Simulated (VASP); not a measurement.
Here is a VASP 6.6.1 calculation.

Contents of INCAR:

```
SYSTEM = TiTe2
PREC     = Accurate       ! precision mode
ENCUT    = 500            ! plane-wave cutoff, eV
EDIFF    = 1E-6           ! SCF threshold, eV
ISMEAR   = -1             ! smearing method
SIGMA    = 0.02           ! smearing width, eV
LREAL    = .False.        ! projectors in reciprocal space
LASPH    = .True.         ! aspherical terms in the spheres
NELM     = 120            ! most SCF steps
ALGO     = Normal         ! electronic algorithm
ISIF     = 2              ! what is computed and relaxed
LWAVE    = .False.        ! write WAVECAR
LCHARG   = .False.        ! write CHGCAR
GGA      = PE             ! functional
IVDW     = 12             ! dispersion correction
NBANDS   = 19             ! bands
GGA_COMPAT= .False.
```

File KPOINTS:

```
regular mesh
0
Gamma
  6 6 4
  0 0 0
```

Contents of POSCAR:

```
TiTe2
1.0
    3.7908320878      0.0000000000      0.0000000000
   -1.8954160439      3.2829568895      0.0000000000
    0.0000000000      0.0000000000      6.5541626300
Ti Te
1 2
Direct
    0.0000000000      0.0000000000      0.0000000000
    0.3333333333      0.6666666667      0.2578174199
    0.6666666667      0.3333333333      0.7421825801
```

Potentials or basis: VASP PAW PBE potentials, release 64 (Ti_sv, Te).

Command:

```console
$ cat potpaw_PBE.64/Ti_sv/POTCAR potpaw_PBE.64/Te/POTCAR > POTCAR
$ mpirun -np 1 vasp_std > vasp.out
```

Question: What does it give for the dispersion energy per atom?

Answer: -0.484 eV.

Question: Estimate the largest force.

Answer: 0.135 eV/Å.

Stress tensor (GPa, compression positive):
```
-2.36  0.00  0.00
 0.00 -2.36  0.00
 0.00  0.00 -1.72
```

Time and hardware: the PBE+D3(BJ) single point behind this (3 atoms in its input) took 31 s on one MPI rank of Intel Xeon 8481C. The host was shared with other jobs, which can slow a run.
